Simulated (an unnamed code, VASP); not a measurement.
**One calculation of Br, two programs**

```
Br
1.0
     3.32809   -1.95172    0.00000
     3.32809    1.95172    0.00000
     0.00000    0.00000    8.47323
Br
4
Direct
  0.84067 0.15933 0.12092
  0.65933 0.34067 0.62092
  0.15933 0.84067 0.87908
  0.34067 0.65933 0.37908
```

Alike in both runs: task single point; functional LDA; k mesh 9 × 9 × 4; occupations methfessel-paxton of order 1, width 0.6 eV; no spin polarisation.

```csv
,VASP,unnamed code
version,VASP 6.6.1,unnamed code
potentials or method,"VASP PAW LDA potentials, release 64 (Br)","plane waves (420 eV) with PAW, scalar-relativistic"
plane-wave cutoff (eV),520,420
valence electrons in the cell,28,28
```

|  | VASP | unnamed code | unnamed code less VASP |
| --- | --- | --- | --- |
| pressure (GPa) | -0.1 | -0.2 | -0.07 |
| traceless stress, the component that is largest in VASP (GPa) | -0.18 | -0.35 | -0.174 |

The unnamed code warns that its potentials were made for another functional, while VASP's fit it. LDA's correlation is that of Perdew and Zunger in VASP and of Perdew and Wang (1992) in the unnamed code.

Run times:

|  | VASP | unnamed code |
| --- | --- | --- |
| wall time | not given | 4.4 s |
| run on | 1 core | 2 threads |
| processor | virtual AMD Turin | Arm Neoverse V2 |
| launch command | `mpirun -np 1 vasp_std > vasp.out` | `dft run input.yaml --threads 2 --pin off --max-ram 5120MiB --backend cpu --events-out ev --progress --plain --runs-dir out` |

Each run was timed once on a shared host, so it is rough. A run may also have computed things that aren't shown. The unnamed code was a development build.
